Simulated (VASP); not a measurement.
# InSb in VASP: a series of runs

Runs on InSb. Level: r2SCAN. Tasks: single point.

All numbers are computed with VASP 6.6.1; they aren't measurements. Logs are shortened: lines on timing, memory, paths and dates and some standing lists are left out, and cuts for length are marked.

## 1. The cell of the first run

The cell holds a slab with vacuum, 6 atoms: a = 4.635 Å, b = 4.635 Å, c = 23.515 Å, α = 90.00°, β = 90.00°, γ = 120.00°.

## 2. Single point, r2SCAN

POSCAR

```
InSb
1.0
    4.6351943698      0.0000000000      0.0000000000
   -2.3175971849      4.0141960757      0.0000000000
    0.0000000000      0.0000000000     23.5153957985
Sb In
3 3
Direct
    0.0000000000      0.0000000000      0.3189399857
    0.3333333333      0.6666666667      0.4798822206
    0.6666666667      0.3333333333      0.6408244556
    0.3333333333      0.6666666667      0.3591755444
    0.6666666667      0.3333333333      0.5201177794
    0.0000000000      0.0000000000      0.6810600143
```

INCAR.step1

```
ALGO = Normal
DIPOL = 0.5 0.5 0.500
EDIFF = 1E-4
ENCUT = 520
GGA = PE
IDIPOL = 3
ISMEAR = 0
LASPH = True
LCHARG = False
LDIPOL = True
LREAL = False
LWAVE = True
NBANDS = 36
NELM = 60
PREC = Accurate
SIGMA = 0.1
```

INCAR.step2

```
ALGO = Normal
DIPOL = 0.5 0.5 0.500
EDIFF = 1E-7
ENCUT = 520
IDIPOL = 3
ISIF = 2
ISMEAR = 0
ISTART = 1
LASPH = True
LCHARG = False
LDIPOL = True
LMIXTAU = True
LREAL = False
LWAVE = False
METAGGA = R2SCAN
NBANDS = 36
NELM = 60
PREC = Accurate
SIGMA = 0.1
```

KPOINTS

```
k-points
0
Gamma
  9 9 1
```

Potentials or basis: VASP PAW PBE potentials, release 64 (Sb, In_d).

The run is started by

```
$ cat potpaw_PBE.64/Sb/POTCAR potpaw_PBE.64/In_d/POTCAR > POTCAR
$ cp INCAR.step1 INCAR
$ mpirun -np 1 vasp_std > vasp.out
$ cp INCAR.step2 INCAR
$ mpirun -np 1 vasp_std > vasp.out
```

OUTCAR:

```text
EDIFF = 1E-7
   ENCUT = 520
   ISIF = 2
   ISMEAR = 0
   ISTART = 1
   LASPH = True
   LREAL = False
   METAGGA = R2SCAN
   NELM = 60
   PREC = Accurate

 ion  position               nearest neighbor table
   1  0.000  0.000  0.319-   4 2.84   4 2.84   4 2.84
   2  0.333  0.667  0.480-   4 2.84   5 2.84   5 2.84   5 2.84
   3  0.667  0.333  0.641-   6 2.84   6 2.84   6 2.84   5 2.84
   4  0.333  0.667  0.359-   1 2.84   1 2.84   1 2.84   2 2.84
   5  0.667  0.333  0.520-   3 2.84   2 2.84   2 2.84   2 2.84
   6  0.000  0.000  0.681-   3 2.84   3 2.84   3 2.84

  LATTYP: Found a hexagonal cell.
 ALAT       =     4.6351943698
 C/A-ratio  =     5.0732275548

  Lattice vectors:

 A1 = (   4.6351943698,   0.0000000000,   0.0000000000)
 A2 = (  -2.3175971849,   4.0141960757,   0.0000000000)
 A3 = (   0.0000000000,   0.0000000000,  23.5153957985)

Analysis of symmetry for initial positions (statically):
=====================================================================
 Subroutine PRICEL returns:
 Original cell was already a primitive cell.

 Routine SETGRP: Setting up the symmetry group for a
 hexagonal supercell.

 Subroutine GETGRP returns: Found  6 space group operations
 (whereof  6 operations were pure point group operations)
 out of a pool of 24 trial point group operations.

The static configuration has the point symmetry C_3v.

Analysis of symmetry for dynamics (positions and initial velocities):
=====================================================================
 Subroutine PRICEL returns:
 Original cell was already a primitive cell.

 Routine SETGRP: Setting up the symmetry group for a
 hexagonal supercell.

 Subroutine GETGRP returns: Found  6 space group operations
 (whereof  6 operations were pure point group operations)
 out of a pool of 24 trial point group operations.

The dynamic configuration has the point symmetry C_3v.

 Subroutine INISYM returns: Found  6 space group operations
 (whereof  6 operations are pure point group operations),
 and found     1 'primitive' translations

----------------------------------------------------------------------------------------

                                     Primitive cell

  volume of cell :     437.5411

  direct lattice vectors                    reciprocal lattice vectors
     4.635194370  0.000000000  0.000000000     0.215740683  0.124557942  0.000000000
    -2.317597185  4.014196076  0.000000000     0.000000000  0.249115883  0.000000000
     0.000000000  0.000000000 23.515395798     0.000000000  0.000000000  0.042525331

  length of vectors
     4.635194370  4.635194370 23.515395798     0.249115883  0.249115883  0.042525331

  position of ions in fractional coordinates (direct lattice)
     0.000000000  0.000000000  0.318939986
     0.333333333  0.666666667  0.479882221
     0.666666667  0.333333333  0.640824456
     0.333333333  0.666666667  0.359175544
     0.666666667  0.333333333  0.520117779
     0.000000000  0.000000000  0.681060014

  ion indices of the primitive-cell ions
   primitive index   ion index
                 1           1
                 2           2
                 3           3
                 4           4
                 5           5
                 6           6

----------------------------------------------------------------------------------------

 KPOINTS: k-points

Automatic generation of k-mesh.
 Grid dimensions read from file:
 generate k-points for:    9    9    1

 Generating k-lattice:

  Cartesian coordinates                     Fractional coordinates (reciprocal lattice)
     0.023971187  0.013839771  0.000000000     0.111111111  0.000000000  0.000000000
     0.000000000  0.027679543  0.000000000     0.000000000  0.111111111  0.000000000
     0.000000000  0.000000000  0.042525331     0.000000000  0.000000000  1.000000000

  Length of vectors
     0.027679543  0.027679543  0.042525331

  Shift w.r.t. Gamma in fractional coordinates (k-lattice)
     0.000000000  0.000000000  0.000000000

 Subroutine IBZKPT returns following result:
 ===========================================

 Found     12 irreducible k-points:

 Following reciprocal coordinates:
            Coordinates               Weight
  0.000000  0.000000  0.000000      1.000000
  0.111111 -0.000000  0.000000      6.000000
  0.222222 -0.000000  0.000000      6.000000
  0.333333  0.000000  0.000000      6.000000
  0.444444 -0.000000  0.000000      6.000000
  0.111111  0.111111  0.000000      6.000000
  0.222222  0.111111  0.000000     12.000000
  0.333333  0.111111  0.000000     12.000000
  0.444444  0.111111  0.000000      6.000000
  0.222222  0.222222  0.000000      6.000000
  0.333333  0.222222  0.000000     12.000000
  0.333333  0.333333  0.000000      2.000000
   k-points           NKPTS =     12   k-points in BZ     NKDIM =     12   number of bands    NBANDS=     36
   number of dos      NEDOS =    301   number of ions     NIONS =      6
   total plane-waves  NPLWV = 233280
   dimension x,y,z NGX =    36 NGY =   36 NGZ =  180
   dimension x,y,z NGXF=    72 NGYF=   72 NGZF=  360
   ions per type =               3   3
   NGX,Y,Z   is equivalent  to a cutoff of  12.91, 12.91, 12.73 a.u.
   NGXF,Y,Z  is equivalent  to a cutoff of  25.82, 25.82, 25.45 a.u.
 SYSTEM =  unknown system
   PREC   = accura    normal or accurate (medium, high low for compatibility)
   ISTART =      1    job   : 0-new  1-cont  2-samecut
   ICHARG =      0    charge: 1-file 2-atom 10-const
   ISPIN  =      1    spin polarized calculation?
   LNONCOLLINEAR =      F non collinear calculations
   LSORBIT =      F    spin-orbit coupling
   LASPH  =      T    aspherical Exc in radial PAW
   ENCUT  =  520.0 eV  38.22 Ry    6.18 a.u.   8.62  8.62 43.72*2*pi/ulx,y,z
   NELM   =     60;   NELMIN=  2; NELMDL=  0     # of ELM steps
   EDIFF  = 0.1E-06   stopping-criterion for ELM
   LREAL  =      F    real-space projection
   EDIFFG = 0.1E-05   stopping-criterion for IOM
   NSW    =      0    number of steps for IOM
   IBRION =     -1    ionic relax: 0-MD 1-quasi-New 2-CG
   NFREE  =      0    steps in history (QN), initial steepest desc. (CG)
   ISIF   =      2    stress and relaxation
   ISYM   =      2    0-nonsym 1-usesym 2-fastsym
   POTIM  = 0.5000    time-step for ionic-motion
   TEBEG  =    0.0;   TEEND  =   0.0 temperature during run
   PSTRESS=    0.0 pullay stress
   NELECT =      54.0000    total number of electrons
   NUPDOWN=      -1.0000    fix difference up-down
   EMIN   =  10.00;   EMAX   =-10.00  energy-range for DOS
   EFERMI =   0.00;   METHOD = LEGACY
   ISMEAR =     0;   SIGMA  =   0.10  broadening in eV -4-tet -1-fermi 0-gaus
   EFERMI_NEDOS =   21; number of points for ismear=-14 and -15
   IALGO  =     38    algorithm
   IMIX   =      4    mixing-type and parameters
     AMIX     =   0.40;   BMIX     =  1.00
     AMIX_MAG =   1.60;   BMIX_MAG =  1.00
  volume/ion in A,a.u.               =      72.92       492.11
  Fermi-wavevector in a.u.,A,eV,Ry     =   0.815079  1.540276  9.039086  0.664354
  Thomas-Fermi vector in A             =   1.925102
   LORBIT       =      0    0 simple, 1 ext, 2 COOP (PROOUT), +10 PAW based schemes
   METAGGA = R2SCAN    functional components
   LHFCALC =     F    Hartree Fock is set to
   AEXX    =    0.0000 exact exchange contribution
   IVDW    =     0    specifies the selected vdW correction
   LEPSILON=     F    determine dielectric tensor
   LRPA    =     F    only Hartree local field effects (RPA)
 non-spin polarized calculation
 Gauss-broadening in eV      SIGMA  =   0.10
  energy-cutoff  :      520.00
  volume of cell :      437.54
 maximum number of plane-waves:     11823
 NGX is ok and might be reduce to    36

 dipolmoment           0.000000      0.000000      0.408504 electrons x Angstroem

 number of electron      54.0000017 magnetization

 dipolmoment           0.000000      0.000000     -0.190557 electrons x Angstroem

 Free energy of the ion-electron system (eV)
  ---------------------------------------------------
  ext. energy  EPLUGINS =         0.00000000
  ---------------------------------------------------
  free energy    TOTEN  =      -144.50517815 eV

  energy without entropy =     -144.48715608  energy(sigma->0) =     -144.49616711

 E-fermi :  -0.0999     XC(G=0):  -4.8166

 val. band max:       -0.2590221277   @ k =   0.2222   0.2222   0.0000
 cond. band min:      -0.0820179631   @ k =   0.1111  -0.0000   0.0000
 fundamental gap:      0.1770041646
 Fermi energy:        -0.0999488030

 k-point     1 :       0.0000    0.0000    0.0000
  band No.  band energies     occupation
      1     -15.6592      2.00000
      2     -15.6268      2.00000
      3     -15.6268      2.00000
      4     -15.5497      2.00000
      5     -15.5497      2.00000
      6     -15.3807      2.00000
[... 28 lines left out ...]
     35       3.6231      0.00000
     36       3.7264      0.00000

 k-point     2 :       0.1111   -0.0000    0.0000
  band No.  band energies     occupation
      1     -15.6600      2.00000
      2     -15.6285      2.00000
      3     -15.6260      2.00000
      4     -15.5506      2.00000
      5     -15.5475      2.00000
      6     -15.3780      2.00000
[... 28 lines left out ...]
     35       3.8555      0.00000
     36       3.9646      0.00000

 k-point     3 :       0.2222   -0.0000    0.0000
  band No.  band energies     occupation
      1     -15.6656      2.00000
      2     -15.6294      2.00000
      3     -15.6243      2.00000
      4     -15.5528      2.00000
      5     -15.5413      2.00000
      6     -15.3717      2.00000
[... 28 lines left out ...]
     35       4.1770      0.00000
     36       4.5706      0.00000
[... 274 lines left out ...]
 k-point    11 :       0.3333    0.2222    0.0000
  band No.  band energies     occupation
      1     -15.6821      2.00000
      2     -15.6250      2.00000
      3     -15.6221      2.00000
      4     -15.5538      2.00000
      5     -15.5315      2.00000
      6     -15.3545      2.00000
[... 28 lines left out ...]
     35       4.6660      0.00000
     36       5.2195      0.00000

 k-point    12 :       0.3333    0.3333    0.0000
  band No.  band energies     occupation
      1     -15.6827      2.00000
      2     -15.6255      2.00000
      3     -15.6214      2.00000
      4     -15.5526      2.00000
      5     -15.5324      2.00000
      6     -15.3484      2.00000
[... 28 lines left out ...]
     35       4.8793      0.00000
     36       5.6402      0.00000

------------------------ aborting loop because EDIFF is reached ----------------------------------------

 vacuum level on the upper side and lower side of the slab       (xc-potential included)        -0.913         0.900

  FORCE on cell =-STRESS in cart. coord.  units (eV):
  Direction    XX          YY          ZZ          XY          YZ          ZX
  --------------------------------------------------------------------------------------
  -------------------------------------------------------------------------------------
  Total       -0.7210294     -0.7210294      1.7151340      0.0000000      0.0000000      0.0000000
  in kB       -2.6402482     -2.6402482      6.2804361      0.0000000      0.0000000      0.0000000
  external PRESSURE =       0.3333132 kB  Pullay stress =       0.0000000 kB

 VOLUME and BASIS-vectors are now :
 -----------------------------------------------------------------------------
  energy-cutoff  :      520.00
  volume of cell :      437.54
      direct lattice vectors                 reciprocal lattice vectors
     4.635194370  0.000000000  0.000000000     0.215740683  0.124557942  0.000000000
    -2.317597185  4.014196076  0.000000000     0.000000000  0.249115883  0.000000000
     0.000000000  0.000000000 23.515395798     0.000000000  0.000000000  0.042525331

 POSITION                                       TOTAL-FORCE (eV/Angst)
 -----------------------------------------------------------------------------------
      0.00000      0.00000      7.50000         0.000000     -0.000000     -0.013972
     -0.00000      2.67613     11.28462        -0.000000      0.000000      0.450381
      2.31760      1.33807     15.06924        -0.000000      0.000000      0.535978
     -0.00000      2.67613      8.44616         0.000000      0.000000     -0.338515
      2.31760      1.33807     12.23078         0.000000     -0.000000     -0.448216
      0.00000      0.00000     16.01540         0.000000      0.000000     -0.185656
 -----------------------------------------------------------------------------------
    total drift:                                0.000002     -0.000001     -0.005764

  FREE ENERGIE OF THE ION-ELECTRON SYSTEM (eV)
  ---------------------------------------------------
  free  energy   TOTEN  =      -144.5051781496 eV

  energy  without entropy=     -144.4871560777  energy(sigma->0) =     -144.49616711

 vacuum level on the upper side and lower side of the slab         3.493         5.346
```

It took 24 min on 1 thread of Intel Xeon 6975P-C (Granite Rapids), shared host; peak memory 0.67 GiB.

What came out:

```
Free energy            : -144.5052 eV
Largest force          : 0.536 eV/Å
Band gap on the k mesh : zero (bands 27 and 28 overlap by 0.17 eV)
```

Forces on the atoms (eV/Å):
```
Sb   0.000  0.000 -0.014
Sb   0.000  0.000  0.450
Sb   0.000  0.000  0.536
In   0.000  0.000 -0.339
In   0.000  0.000 -0.448
In   0.000  0.000 -0.186
```

Caveat: the PAW data sets were made with another functional, which shifts forces and pressure a little; spin-orbit coupling is left out, which moves the levels of the heavy elements.

## 3. Single point, r2SCAN

POSCAR

```
InSb
1.0
    4.6351943698      0.0000000000      0.0000000000
   -2.3175971849      4.0141960757      0.0000000000
    0.0000000000      0.0000000000     23.5153957985
Sb In
3 3
Direct
    0.0000000000      0.0000000000      0.3170385703
    0.3333333333      0.6666666667      0.4817226322
    0.6666666667      0.3333333333      0.6449161612
    0.3333333333      0.6666666667      0.3561113668
    0.6666666667      0.3333333333      0.5189596253
    0.0000000000      0.0000000000      0.6812516442
```

INCAR.step1

```
ALGO     = Normal         # electronic algorithm
DIPOL    = 0.5 0.5 0.500
EDIFF    = 1E-4           # SCF threshold, eV
ENCUT    = 520            # plane-wave cutoff, eV
GGA      = PE             # functional
IDIPOL   = 3            
ISMEAR   = 0              # smearing method
LASPH    = T              # aspherical terms in the spheres
LCHARG   = F              # write CHGCAR
LDIPOL   = T            
LREAL    = F              # projectors in reciprocal space
LWAVE    = T              # write WAVECAR
NBANDS   = 36             # bands
NELM     = 100            # most SCF steps
PREC     = Accurate       # precision mode
SIGMA    = 0.1            # smearing width, eV
```

INCAR.step2

```
ALGO     = Normal         # electronic algorithm
DIPOL    = 0.5 0.5 0.500
EDIFF    = 1E-7           # SCF threshold, eV
ENCUT    = 520            # plane-wave cutoff, eV
IDIPOL   = 3            
ISIF     = 2              # what is computed and relaxed
ISMEAR   = 0              # smearing method
ISTART   = 1            
LASPH    = T              # aspherical terms in the spheres
LCHARG   = F              # write CHGCAR
LDIPOL   = T            
LMIXTAU  = T            
LREAL    = F              # projectors in reciprocal space
LWAVE    = F              # write WAVECAR
METAGGA  = R2SCAN         # meta-GGA
NBANDS   = 36             # bands
NELM     = 100            # most SCF steps
PREC     = Accurate       # precision mode
SIGMA    = 0.1            # smearing width, eV
```

KPOINTS is that of step 2.

Potentials or basis: VASP PAW PBE potentials, release 64 (Sb, In_d).

The run is started by

```
$ cat potpaw_PBE.64/Sb/POTCAR potpaw_PBE.64/In_d/POTCAR > POTCAR
$ cp INCAR.step1 INCAR
$ mpirun -np 1 vasp_std > vasp.out
$ cp INCAR.step2 INCAR
$ mpirun -np 1 vasp_std > vasp.out
```

Wall time 20 min (1 thread of Intel Xeon 6975P-C (Granite Rapids), shared host); peak memory 0.65 GiB.

It converged, with:

```
Free energy            : -144.5550 eV
Largest force          : 0.015 eV/Å
Band gap on the k mesh : zero (bands 27 and 28 overlap by 0.12 eV)
```

Forces in eV/Å, atoms in the order of the input:
```
Sb   0.000  0.000  0.001
Sb   0.000  0.000 -0.015
Sb   0.000  0.000  0.006
In   0.000  0.000 -0.005
In   0.000  0.000  0.014
In   0.000  0.000  0.000
```

Levels at points of the mesh, in eV from the Fermi level:
```csv
k point,band 24,band 25,band 26,band 27,band 28,band 29,band 30,band 31
"(0.00, 0.00, 0.00)",-0.74,-0.74,0.16,0.16,0.17,0.63,1.22,1.63
```

Caveat: the PAW data sets were made with another functional, which shifts forces and pressure a little; spin-orbit coupling is left out, which moves the levels of the heavy elements.

The gap in the log of VASP goes by the Fermi energy; the results here count the filled bands.